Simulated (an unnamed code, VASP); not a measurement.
# WSe2: VASP beside the unnamed code

Contents of POSCAR:

```
WSe2
1.0
    3.3303547932      0.0000000000      0.0000000000
   -1.6651773966      2.8841718545      0.0000000000
    0.0000000000      0.0000000000     21.5600000000
Se W
2 1
Direct
    0.6666666667      0.3333333333      0.3443496529
    0.6666666667      0.3333333333      0.4977918986
    0.3333333333      0.6666666667      0.4210240646
```

INCAR.step1

```
SYSTEM = WSe2
PREC = Accurate ; ENCUT = 440
ISMEAR = 0 ; SIGMA = 0.04
LREAL = .FALSE. ; LASPH = .TRUE.
NELM = 120 ; LDIPOL = .TRUE.
IDIPOL = 3 ; DIPOL = 0.5 0.5 0.421
NBANDS = 20 ; GGA = PE
ALGO = Normal ; EDIFF = 1E-5
LWAVE = .TRUE. ; LCHARG = .FALSE.
GGA_COMPAT = .FALSE. ; NELMDL = -8
```

The input INCAR.step2:

```
SYSTEM = WSe2
PREC = Accurate ; ENCUT = 440
EDIFF = 1E-6 ; ISMEAR = 0
SIGMA = 0.04 ; LREAL = .FALSE.
LASPH = .TRUE. ; NELM = 120
ALGO = Normal ; ISIF = 2
LWAVE = .FALSE. ; LCHARG = .TRUE.
LDIPOL = .TRUE. ; IDIPOL = 3
DIPOL = 0.5 0.5 0.421 ; METAGGA = R2SCAN
LMIXTAU = .TRUE. ; LUSE_VDW = .TRUE.
IVDW_NL = 2 ; BPARAM = 11.95
CPARAM = 0.0093 ; LELF = .TRUE.
LVHAR = .TRUE. ; LVACPOTAV = .TRUE.
NBANDS = 20 ; ISTART = 1
GGA_COMPAT = .FALSE.
```

The input KPOINTS:

```
Automatic mesh
0
G
  12 12 1
  0 0 0
```

Input for the unnamed code:

```yaml
crystal:
  lattice:
    - [3.3303547932, 0.0, 0.0]
    - [-1.6651773966, 2.8841718545, 0.0]
    - [0.0, 0.0, 21.56]
  atoms:
    - { symbol: Se, position: [0.6666666667, 0.3333333333, 0.3443496529] }
    - { symbol: W, position: [0.3333333333, 0.6666666667, 0.4210240646] }
    - { symbol: Se, position: [0.6666666667, 0.3333333333, 0.4977918986] }
basis:
  ecutwfc: 500
kpoints:
  mp_grid: { grid: [12, 12, 1] }
hamiltonian:
  xc: r2scan
  dispersion: rvv10
  pseudopotentials: { kind: paw, paw: { folder: soft_1 } }
scf:
  occupations: { method: gaussian, width: 0.04 }
  n_extra_bands: 7
  max_iter: 160
output:
  forces: true
  eigenvalues: true
  write_density: true
  write_potential: true
  elf: true
  volumetric_format: npy
efield:
  axis: 3
  dipole_correction: true
```

Alike in both runs: task single point; functional r2SCAN; dispersion rVV10; k mesh 12 × 12 × 1; occupations gaussian, width 0.04 eV; no spin polarisation.

```csv
,VASP,unnamed code
version,VASP 6.6.1,unnamed code
potentials or method,"VASP PAW PBE potentials, release 64 (Se, W_sv), cutoff 440 eV","scalar-relativistic, plane waves, PAW"
valence electrons in the cell,26,46
```

|  | VASP | unnamed code | unnamed code less VASP |
| --- | --- | --- | --- |
| gap on the k mesh at the Fermi level (eV) | 1.58 | 1.58 | +0.003 |
| least direct gap on the mesh (eV) | 1.58 | 1.58 | +0.003 |
| rms of the force components (eV/Å) | 0.034 | 0.014 | -0.0194 |

VASP's potentials were made for PBE, not for r2SCAN. VASP's potentials hold 26 valence electrons a cell and the unnamed code's 46, so a difference there can come from the potentials and not from the codes. The unnamed code's warnings: xc potential rough in thin density.

Neither program's run includes spin-orbit coupling.

Run times:

- unnamed code: 24 s of wall time on 2 threads of an Arm Neoverse V2, started by `dft run input.yaml --threads 2 --pin off --max-ram 5120MiB --backend cpu --events-out ev --progress --plain --runs-dir out`.

Each run was timed once on a host shared with other jobs, which can slow it. A run may also have computed things that aren't shown. The unnamed code was a development build. These times show the scale of the cost.
